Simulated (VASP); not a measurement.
# Al (I4_1/amd) in VASP: single point with PBEsol

Aim: the single point of Al with PBEsol.

Program: VASP 6.6.1. These are calculated values, not measurements. Logs are shortened: lines on timing, memory, paths and dates and some standing lists are left out, and cuts for length are marked.

## 1. The cell of the first run

The structure is tetragonal, space group I4_1/amd (No. 141). Conventional cell: a = 4.559 Å, b = 4.559 Å, c = 2.370 Å, α = 90.00°, β = 90.00°, γ = 90.00°. Al (site symmetry -4m2) has 10 Al at 2.36 to 2.89 Å within 3.1 Å.

## 2. Single point, PBEsol

File INCAR:

```
SYSTEM = Al
PREC = Accurate
ENCUT = 500
EDIFF = 1E-6
ISMEAR = -1
SIGMA = 0.05
LREAL = .False.
LASPH = .True.
NELM = 120
ALGO = Normal
ISIF = 2
LWAVE = .False.
LCHARG = .False.
GGA = PS
NBANDS = 10
GGA_COMPAT = .False.
```

File KPOINTS:

```
regular mesh
0
Gamma
  18 18 18
  0 0 0
```

File POSCAR:

```
Al
1.0
   -2.2792894755      2.2792894755      1.1849923880
    2.2792894755     -2.2792894755      1.1849923880
    2.2792894755      2.2792894755     -1.1849923880
Al
2
Direct
   -0.3750000000     -0.1250000000     -0.2500000000
    0.3750000000      0.1250000000      0.2500000000
```

Potentials or basis: VASP PAW PBE potentials, release 64 (Al).

The run is started by

```sh
$ cat potpaw_PBE.64/Al/POTCAR > POTCAR
$ mpirun -np 1 vasp_std > vasp.out
```

OUTCAR:

```text
SYSTEM = Al
   PREC = Accurate
   ENCUT = 500
   EDIFF = 1E-6
   ISMEAR = -1
   LREAL = .False.
   LASPH = .True.
   NELM = 120
   ISIF = 2
   GGA = PS

 ion  position               nearest neighbor table
   1  0.625  0.875  0.750-   2 2.36   2 2.36   2 2.36   2 2.36   2 2.89   2 2.89   2 2.89   2 2.89

   2  0.375  0.125  0.250-   1 2.36   1 2.36   1 2.36   1 2.36   1 2.89   1 2.89   1 2.89   1 2.89

  LATTYP: Found a body centered tetragonal cell.
 ALAT       =     4.5585789510
 C/A-ratio  =     0.5198955204

  Lattice vectors:

 A1 = (  -2.2792894755,   2.2792894755,   1.1849923880)
 A2 = (   2.2792894755,  -2.2792894755,   1.1849923880)
 A3 = (   2.2792894755,   2.2792894755,  -1.1849923880)

Analysis of symmetry for initial positions (statically):
=====================================================================
 Subroutine PRICEL returns:
 Original cell was already a primitive cell.

 Routine SETGRP: Setting up the symmetry group for a
 body centered tetragonal supercell.

 Subroutine GETGRP returns: Found 16 space group operations
 (whereof  4 operations were pure point group operations)
 out of a pool of 16 trial point group operations.

The static configuration has the point symmetry C_2h.
 The point group associated with its full space group is D_4h.

Analysis of symmetry for dynamics (positions and initial velocities):
=====================================================================
 Subroutine PRICEL returns:
 Original cell was already a primitive cell.

 Routine SETGRP: Setting up the symmetry group for a
 body centered tetragonal supercell.

 Subroutine GETGRP returns: Found 16 space group operations
 (whereof  4 operations were pure point group operations)
 out of a pool of 16 trial point group operations.

The dynamic configuration has the point symmetry C_2h.
 The point group associated with its full space group is D_4h.

 Subroutine INISYM returns: Found 16 space group operations
 (whereof  4 operations are pure point group operations),
 and found     1 'primitive' translations

----------------------------------------------------------------------------------------

                                     Primitive cell

  volume of cell :      24.6249

  direct lattice vectors                    reciprocal lattice vectors
    -2.279289476  2.279289476  1.184992388     0.000000000  0.219366608  0.421943639
     2.279289476 -2.279289476  1.184992388     0.219366608  0.000000000  0.421943639
     2.279289476  2.279289476 -1.184992388     0.219366608  0.219366608  0.000000000

  length of vectors
     3.434316233  3.434316233  3.434316233     0.475560872  0.475560872  0.310231232

  position of ions in fractional coordinates (direct lattice)
     0.625000000  0.875000000  0.750000000
     0.375000000  0.125000000  0.250000000

  ion indices of the primitive-cell ions
   primitive index   ion index
                 1           1
                 2           2

----------------------------------------------------------------------------------------

 KPOINTS: regular mesh

Automatic generation of k-mesh.
 Grid dimensions read from file:
 generate k-points for:   18   18   18

 Generating k-lattice:

  Cartesian coordinates                     Fractional coordinates (reciprocal lattice)
     0.000000000  0.012187034  0.023441313     0.055555556  0.000000000  0.000000000
     0.012187034  0.000000000  0.023441313     0.000000000  0.055555556  0.000000000
     0.012187034  0.012187034  0.000000000     0.000000000  0.000000000  0.055555556

  Length of vectors
     0.026420048  0.026420048  0.017235068

  Shift w.r.t. Gamma in fractional coordinates (k-lattice)
     0.000000000  0.000000000  0.000000000

 Subroutine IBZKPT returns following result:
 ===========================================

 Found    480 irreducible k-points:

 Following reciprocal coordinates:
            Coordinates               Weight
  0.000000  0.000000  0.000000      1.000000
  0.055556  0.000000  0.000000      8.000000
  0.111111  0.000000  0.000000      8.000000
  0.166667  0.000000 -0.000000      8.000000
  0.222222  0.000000 -0.000000      8.000000
  0.277778 -0.000000  0.000000      8.000000
[... 16 lines left out ...]
 -0.277778  0.055556 -0.000000     16.000000
 -0.222222  0.055556  0.000000     16.000000
 [... further k-points ...]
   k-points           NKPTS =    480   k-points in BZ     NKDIM =    480   number of bands    NBANDS=     10
   number of dos      NEDOS =    301   number of ions     NIONS =      2
   total plane-waves  NPLWV =  21952
   dimension x,y,z NGX =    28 NGY =   28 NGZ =   28
   dimension x,y,z NGXF=    56 NGYF=   56 NGZF=   56
   ions per type =               2
   NGX,Y,Z   is equivalent  to a cutoff of  13.55, 13.55, 13.55 a.u.
   NGXF,Y,Z  is equivalent  to a cutoff of  27.11, 27.11, 27.11 a.u.
 SYSTEM =  Al
   PREC   = accura    normal or accurate (medium, high low for compatibility)
   ISTART =      0    job   : 0-new  1-cont  2-samecut
   ICHARG =      2    charge: 1-file 2-atom 10-const
   ISPIN  =      1    spin polarized calculation?
   LNONCOLLINEAR =      F non collinear calculations
   LSORBIT =      F    spin-orbit coupling
   LASPH  =      T    aspherical Exc in radial PAW
   ENCUT  =  500.0 eV  36.75 Ry    6.06 a.u.   6.26  6.26  6.26*2*pi/ulx,y,z
   NELM   =    120;   NELMIN=  2; NELMDL= -5     # of ELM steps
   EDIFF  = 0.1E-05   stopping-criterion for ELM
   LREAL  =      F    real-space projection
   EDIFFG = 0.1E-04   stopping-criterion for IOM
   NSW    =      0    number of steps for IOM
   IBRION =     -1    ionic relax: 0-MD 1-quasi-New 2-CG
   NFREE  =      0    steps in history (QN), initial steepest desc. (CG)
   ISIF   =      2    stress and relaxation
   ISYM   =      2    0-nonsym 1-usesym 2-fastsym
   POTIM  = 0.5000    time-step for ionic-motion
   TEBEG  =    0.0;   TEEND  =   0.0 temperature during run
   PSTRESS=    0.0 pullay stress
   NELECT =       6.0000    total number of electrons
   NUPDOWN=      -1.0000    fix difference up-down
   EMIN   =  10.00;   EMAX   =-10.00  energy-range for DOS
   EFERMI =   0.00;   METHOD = LEGACY
   ISMEAR =    -1;   SIGMA  =   0.05  broadening in eV -4-tet -1-fermi 0-gaus
   EFERMI_NEDOS =   21; number of points for ismear=-14 and -15
   IALGO  =     38    algorithm
   IMIX   =      4    mixing-type and parameters
     AMIX     =   0.40;   BMIX     =  1.00
     AMIX_MAG =   1.60;   BMIX_MAG =  1.00
  volume/ion in A,a.u.               =      12.31        83.09
  Fermi-wavevector in a.u.,A,eV,Ry     =   1.022509  1.932262 14.225222  1.045524
  Thomas-Fermi vector in A             =   2.156192
   LORBIT       =      0    0 simple, 1 ext, 2 COOP (PROOUT), +10 PAW based schemes
   GGA     = PS    functional components
   LHFCALC =     F    Hartree Fock is set to
   AEXX    =    0.0000 exact exchange contribution
   IVDW    =     0    specifies the selected vdW correction
   LEPSILON=     F    determine dielectric tensor
   LRPA    =     F    only Hartree local field effects (RPA)
 non-spin polarized calculation
  energy-cutoff  :      500.00
  volume of cell :       24.62
 maximum number of plane-waves:       641
 NGX is ok and might be reduce to    28

 number of electron       6.0000000 magnetization

 Free energy of the ion-electron system (eV)
  ---------------------------------------------------
  ext. energy  EPLUGINS =         0.00000000
  ---------------------------------------------------
  free energy    TOTEN  =        -5.74959462 eV

  energy without entropy =       -5.74194364  energy(sigma->0) =       -5.74576913

 E-fermi :  11.1517     XC(G=0): -11.3589

 val. band max:       11.1500130222   @ k =   0.3333   0.1111   0.1111
 cond. band min:      11.1524804390   @ k =   0.1667   0.0556  -0.0000
 fundamental gap:      0.0024674168
 Fermi energy:        11.1516770219

 k-point     1 :       0.0000    0.0000    0.0000
  band No.  band energies     occupation
      1      -1.9558      2.00000
      2      10.6095      1.99996
      3      10.6095      1.99996
      4      11.9795      0.00000
      5      13.0882      0.00000
      6      20.7614      0.00000
      7      23.2096      0.00000
      8      25.0732      0.00000
      9      25.0732      0.00000
     10      29.1007      0.00000

 k-point     2 :       0.0556    0.0000    0.0000
  band No.  band energies     occupation
      1      -1.8528      2.00000
      2      10.3855      2.00000
      3      10.5110      1.99999
      4      12.3939      0.00000
      5      13.3311      0.00000
      6      20.6195      0.00000
      7      22.6836      0.00000
      8      25.1331      0.00000
      9      25.3594      0.00000
     10      26.4593      0.00000

 k-point     3 :       0.1111    0.0000    0.0000
  band No.  band energies     occupation
      1      -1.5443      2.00000
      2      10.0544      2.00000
      3      10.3209      2.00000
      4      13.2956      0.00000
      5      13.9331      0.00000
      6      20.1973      0.00000
      7      21.4966      0.00000
      8      24.0173      0.00000
      9      24.0250      0.00000
     10      25.4124      0.00000

 k-point     4 :       0.1667    0.0000   -0.0000
  band No.  band energies     occupation
      1      -1.0324      2.00000
      2       9.8429      2.00000
      3      10.1805      2.00000
      4      14.4559      0.00000
      5      14.6588      0.00000
      6      19.3058      0.00000
      7      19.9799      0.00000
      8      21.8009      0.00000
      9      22.4568      0.00000
     10      24.7654      0.00000
[... 222 lines left out ...]
 k-point    22 :      -0.3333    0.0556   -0.0000
  band No.  band energies     occupation
      1       0.8439      2.00000
      2       8.9261      2.00000
      3      10.3415      2.00000
      4      13.7404      0.00000
      5      16.4223      0.00000
      6      17.7277      0.00000
      7      18.3199      0.00000
      8      19.1867      0.00000
      9      21.1355      0.00000
     10      23.4100      0.00000

 k-point    23 :      -0.2778    0.0556   -0.0000
  band No.  band energies     occupation
      1      -0.1047      2.00000
      2       8.7686      2.00000
      3      10.1976      2.00000
      4      15.1696      0.00000
      5      16.6803      0.00000
      6      17.2679      0.00000
      7      18.7466      0.00000
      8      19.9633      0.00000
      9      21.8307      0.00000
     10      24.0228      0.00000

 k-point    24 :      -0.2222    0.0556    0.0000
  band No.  band energies     occupation
      1      -0.8587      2.00000
      2       8.7873      2.00000
      3      10.1956      2.00000
      4      14.6991      0.00000
      5      15.8713      0.00000
      6      18.4844      0.00000
      7      19.5302      0.00000
      8      21.7983      0.00000
      9      22.8287      0.00000
     10      24.8929      0.00000

 [... further k-points ...]
[... 5 lines left out ...]
  --------------------------------------------------------------------------------------
  -------------------------------------------------------------------------------------
  Total        9.7969946      9.7969946      9.8184707     -0.0000000      0.0000000      0.0000000
  in kB      637.4247603    637.4247603    638.8220675     -0.0000000      0.0000000      0.0000000
  external PRESSURE =     637.8905293 kB  Pullay stress =       0.0000000 kB

 VOLUME and BASIS-vectors are now :
 -----------------------------------------------------------------------------
  energy-cutoff  :      500.00
  volume of cell :       24.62
      direct lattice vectors                 reciprocal lattice vectors
    -2.279289476  2.279289476  1.184992388     0.000000000  0.219366608  0.421943639
     2.279289476 -2.279289476  1.184992388     0.219366608  0.000000000  0.421943639
     2.279289476  2.279289476 -1.184992388     0.219366608  0.219366608  0.000000000

 POSITION                                       TOTAL-FORCE (eV/Angst)
 -----------------------------------------------------------------------------------
      2.27929      1.13964      0.88874        -0.000000      0.000000     -0.000000
      0.00000      1.13964      0.29625         0.000000     -0.000000      0.000000
 -----------------------------------------------------------------------------------
    total drift:                                0.000000      0.000000      0.000000

  FREE ENERGIE OF THE ION-ELECTRON SYSTEM (eV)
  ---------------------------------------------------
  free  energy   TOTEN  =        -5.7495946228 eV

  energy  without entropy=       -5.7419436374  energy(sigma->0) =       -5.74576913
```

Wall time 1.9 min (1 thread of Intel Xeon 8481C, shared host); peak memory 0.22 GiB.

What came out:

```
Free energy            : -5.7496 eV
Pressure               : 63.8 GPa
Band gap on the k mesh : zero (bands 3 and 4 overlap by 9.46 eV)
```

Caveat: the cell stands under pressure; the PAW data sets were made with another functional, which shifts forces and pressure a little.
